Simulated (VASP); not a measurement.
Input of a VASP 6.6.1 run:

INCAR

```
  PREC = Accurate
  ENCUT = 600
  EDIFF = 1E-7
  ISMEAR = 0
  SIGMA = 0.1
  LREAL = F
  LASPH = T
  NELM = 100
  ALGO = Fast
  ISIF = 3
  LWAVE = F
  LCHARG = F
  GGA = PE
  IBRION = 2
  NSW = 100
  EDIFFG = -0.01
```

KPOINTS

```
Automatic mesh
0
Gamma
  8 8 8
```

File POSCAR:

```
CrGaPd3
1.0
    4.5894088397      0.0000000000      0.0000000000
    0.0000000000      4.5894088397      0.0000000000
    0.0000000000      0.0000000000      4.5894088397
Cr Ga Pd
1 1 3
Direct
    0.5000000000      0.5000000000      0.5000000000
    0.0000000000      0.0000000000      0.0000000000
    0.0000000000      0.5000000000      0.5000000000
    0.5000000000      0.0000000000      0.5000000000
    0.5000000000      0.5000000000      0.0000000000
```

Potentials or basis: VASP PAW PBE potentials, release 64 (Cr_pv, Ga_d, Pd).

The run is started by

```console
$ cat potpaw_PBE.64/Cr_pv/POTCAR potpaw_PBE.64/Ga_d/POTCAR potpaw_PBE.64/Pd/POTCAR > POTCAR
$ mpirun -np 1 vasp_std > vasp.out
```

Problem. Predict the relaxed volume.

Solution. 19.36 Å³/atom.

Problem. Estimate the band gap on the k mesh.

Solution. Zero (an odd number of electrons rules out a gap without spin polarisation).

Final structure:
```
Cr Ga Pd
1.0
     4.59166    0.00000    0.00000
     0.00000    4.59166    0.00000
     0.00000    0.00000    4.59166
Cr Ga Pd
1 1 3
Direct
  0.50000 0.50000 0.50000
  0.00000 0.00000 0.00000
  0.00000 0.50000 0.50000
  0.50000 0.00000 0.50000
  0.50000 0.50000 0.00000
```

Caveat: the run has no spin polarisation. Spin polarisation is off, so any magnetic state and its effect on volume and gap are missing.

Run time: the PBE cell relaxation behind this (5 atoms in its input) needed 3.5 min of wall time on one MPI rank of AMD EPYC 9R45 (Zen 5). The host was shared with other jobs.
